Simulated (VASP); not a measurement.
Ge: single point with PBE

The system is Ge.

```xyz
2
Lattice="-2.5745 2.5745 1.3974 2.5745 -2.5745 1.3974 2.5745 2.5745 -1.3974" Properties=species:S:1:pos:R:3 pbc="T T T"
Ge    0.0000    0.0000    1.3974
Ge    2.5745    0.0000    0.6987
```

| Quantity | Value |
| --- | --- |
| Program | VASP 6.6.1 |
| Task | single point |
| Functional | PBE |
| Potentials or basis | VASP PAW PBE potentials, release 64 (Ge_d) |
| Cutoff | 520 eV |
| k mesh | 11 × 11 × 11 |
| Occupations | gaussian, width 0.011 eV |
| Spin | no spin polarisation |

The pressure is 3.1 GPa. The band gap on the k mesh is zero (bands 14 and 15 overlap by 4.71 eV).

Stress tensor (GPa, compression positive):
```
2.93 0.00 0.00
0.00 2.93 0.00
0.00 0.00 3.55
```

Levels at points of the mesh, in eV from the Fermi level:
| k point | band 11 | band 12 | band 13 | band 14 | band 15 | band 16 | band 17 | band 18 |
| --- | --- | --- | --- | --- | --- | --- | --- | --- |
| (0.00, 0.00, 0.00) | -13.36 | -4.11 | -2.39 | -2.39 | 3.24 | 7.55 | 7.55 | 8.11 |

Run time: 36 s on 1 thread of Intel(R) Xeon(R) 6975P-C (Granite Rapids), with other jobs on the host, peak memory 0.22 GiB.

Caveat: the cell stands under pressure.
